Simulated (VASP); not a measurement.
Here is a VASP 6.6.1 calculation.

The input INCAR:

```
SYSTEM = InAs
ALGO = Normal
DIPOL = 0.5 0.5 0.390
EDIFF = 1E-6
ENCUT = 400
GGA = PE
GGA_COMPAT = .False.
IDIPOL = 3
ISIF = 2
ISMEAR = 0
IVDW = 12
LASPH = .True.
LCHARG = .False.
LDIPOL = .True.
LREAL = .False.
LWAVE = .False.
NBANDS = 26
NELM = 120
NELMDL = -8
PREC = Accurate
SIGMA = 0.05
```

KPOINTS

```
k-points
0
Gamma
  6 6 1
  0 0 0
```

Contents of POSCAR:

```
InAs
1.0
    4.3353547912      0.0000000000      0.0000000000
   -2.1676773956      3.7545273836      0.0000000000
    0.0000000000      0.0000000000     18.8390652132
In As
2 2
Direct
    0.3333333333      0.6666666667      0.2744049425
    0.3333333333      1.6666666667      0.5403168946
    0.6666666667      0.3333333333      0.2388653550
    0.6666666667      1.3333333333      0.5047773071
```

Potentials or basis: VASP PAW PBE potentials, release 64 (In_d, As).

Run with:

```console
$ cat potpaw_PBE.64/In_d/POTCAR potpaw_PBE.64/As/POTCAR > POTCAR
$ mpirun -np 1 vasp_std > vasp.out
```

**Question.** Estimate the largest force.

**Answer.** 0.083 eV/Å.

**Question.** What does it give for the dispersion energy per atom?

**Answer.** -0.168 eV.

Forces in eV/Å, atoms in the order of the input:
```
In   0.000  0.000  0.083
In   0.000  0.000  0.002
As   0.000  0.000 -0.011
As   0.000  0.000 -0.074
```

The PBE+D3(BJ) single point behind this (4 atoms in its input) took 34 s on one MPI rank of AMD EPYC 9R45 (Zen 5). The host was shared, so the time is rough.
